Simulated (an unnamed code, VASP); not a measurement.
## Cd4SbO in VASP and in the unnamed code

Contents of INCAR:

```
PREC = Accurate
ENCUT = 600
EDIFF = 1E-6
ISMEAR = 0
SIGMA = 0.1
LREAL = F
LASPH = T
NELM = 100
ALGO = Fast
ISIF = 3
LWAVE = F
LCHARG = F
GGA = PE
IBRION = 2
NSW = 100
EDIFFG = -0.01
```

File KPOINTS:

```
regular mesh
0
Gamma
  8 8 8
```

POSCAR

```
Cd4SbO
1.0
    0.0000000000      4.4805887749      4.4805887749
    4.4805887749      0.0000000000      4.4805887749
    4.4805887749      4.4805887749      0.0000000000
Cd Sb O
4 1 1
Direct
    0.8880217307      0.3359348078      0.8880217307
    0.8880217307      0.8880217307      0.8880217307
    0.3359348078      0.8880217307      0.8880217307
    0.8880217307      0.8880217307      0.3359348078
    0.2500000000      0.2500000000      0.2500000000
    0.7500000000      0.7500000000      0.7500000000
```

Input for the unnamed code:

```yaml
crystal:
  lattice:
    - [0.0, 4.4805887749, 4.4805887749]
    - [4.4805887749, 0.0, 4.4805887749]
    - [4.4805887749, 4.4805887749, 0.0]
  atoms:
    - { symbol: Cd, position: [0.8880217307, 0.3359348078, 0.8880217307] }
    - { symbol: Cd, position: [0.8880217307, 0.8880217307, 0.8880217307] }
    - { symbol: Cd, position: [0.3359348078, 0.8880217307, 0.8880217307] }
    - { symbol: Cd, position: [0.8880217307, 0.8880217307, 0.3359348078] }
    - { symbol: Sb, position: [0.25, 0.25, 0.25] }
    - { symbol: O, position: [0.75, 0.75, 0.75] }
basis:
  ecutwfc: 420
kpoints:
  mp_grid: { grid: [8, 8, 8] }
hamiltonian:
  xc: pbe
scf:
  occupations: { method: gaussian, width: 0.1 }
output:
  forces: true
  stress: true
  eigenvalues: true
relax:
  adjacent_minimum: "off"
  f_tol: 0.01
  max_steps: 80
  cell: { stress_tol: 0.05 }
```

Alike in both runs: task relaxation of cell and atoms; functional PBE; k mesh 8 × 8 × 8; occupations gaussian, width 0.1 eV; no spin polarisation.

|  | VASP | unnamed code |
| --- | --- | --- |
| version | VASP 6.6.1 | unnamed code |
| potentials or method | VASP PAW PBE potentials, release 64 (Cd, Sb, O) | scalar-relativistic, plane waves, PAW |
| plane-wave cutoff (eV) | 600 | 420 |
| valence electrons in the cell | 59 | 101 |

```csv
,VASP,unnamed code,unnamed code less VASP
"gap on the k mesh at the Fermi level, each at its own relaxed structure (eV)",none,none,-
relaxed volume (Å³/atom),30.43,30.18,-0.254
relaxed length of the cell vector where the two differ most in proportion (Å),6.368,6.350,-0.0178
```

A gap of «none» marks a metal or a gap that the smearing closes. VASP's potentials hold 59 valence electrons a cell and the unnamed code's 101, so a difference there can come from the potentials and not from the codes.

Neither program's run includes spin-orbit coupling.

Run times:

|  | VASP | unnamed code |
| --- | --- | --- |
| wall time | not given | 124 s |
| run on | 1 core | 1 thread |
| processor | virtual AMD Turin | Intel Xeon at 2.7 GHz |
| launch command | `mpirun -np 1 vasp_std > vasp.out` | `dft run input.yaml --threads 1 --pin off --max-ram 2560MiB --backend cpu --events-out ev --progress --plain --runs-dir out` |

Each run was timed once on a host shared with other jobs, which can slow it. The unnamed code's time covers its whole relaxation, of 5 steps. The unnamed code was a development build.
